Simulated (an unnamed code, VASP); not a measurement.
# Al3Sb2P in VASP and in the unnamed code

```
CELL_PARAMETERS angstrom
3.69968 0.00000 0.00000
0.00000 3.69968 0.00000
0.00000 0.00000 8.05205
ATOMIC_POSITIONS crystal
Al 0.50000 0.00000 0.99831
Al 0.00000 0.50000 0.99831
Al 0.00000 0.00000 0.37926
Sb 0.50000 0.50000 0.26656
Sb 0.00000 0.00000 0.73394
P 0.50000 0.50000 0.62362
```

Change from the starting cell: species swapped into the Zr2P3S type (P4mm, No. 99).

Alike in both runs: task relaxation of cell and atoms; functional PBE; k mesh 6 × 6 × 2; occupations gaussian, width 0.1 eV; no spin polarisation.

```csv
,VASP,unnamed code
version,VASP 6.6.1,unnamed code
potentials or method,"VASP PAW PBE potentials, release 64 (Al, Sb_d_GW, P), cutoff 500 eV","scalar-relativistic, plane waves, PAW"
valence electrons in the cell,44,44
```

The unnamed code gave:

- gap on the k mesh at the Fermi level, each at its own relaxed structure (eV): none
- relaxed volume (Å³/atom): 20.92
- relaxed cell length with the largest relative difference (Å): 7.970

**Question.** Estimate VASP's values.

**Answer.** gap on the k mesh at the Fermi level, each at its own relaxed structure (eV): none; relaxed volume (Å³/atom): 21.64; relaxed cell length with the largest relative difference (Å): 8.395.

A gap of «none» marks a metal or a gap that the smearing closes. One of these differences is far larger than is usual between the two programs; its cause wasn't traced.

The k mesh is coarse, so the values compare programs but aren't converged. Spin-orbit coupling is off throughout. Noted on VASP's run: the volume moved by over 15 %.

Time and hardware:

|  | VASP | unnamed code |
| --- | --- | --- |
| wall time | not given | 150 s |
| run on | 1 core | 1 thread |
| processor | Intel Xeon 6975P-C (Granite Rapids) | AMD EPYC (Zen 3) |
| launch command | `mpirun -np 1 vasp_std > vasp.out` | `dft run input.yaml --threads 1 --pin off --max-ram 2560MiB --backend cpu --events-out ev --progress --plain --runs-dir out` |

Each time is that of a single run on a host shared with other jobs, which can slow it. The unnamed code's time covers its whole relaxation, of 13 steps. The unnamed code was a development build.
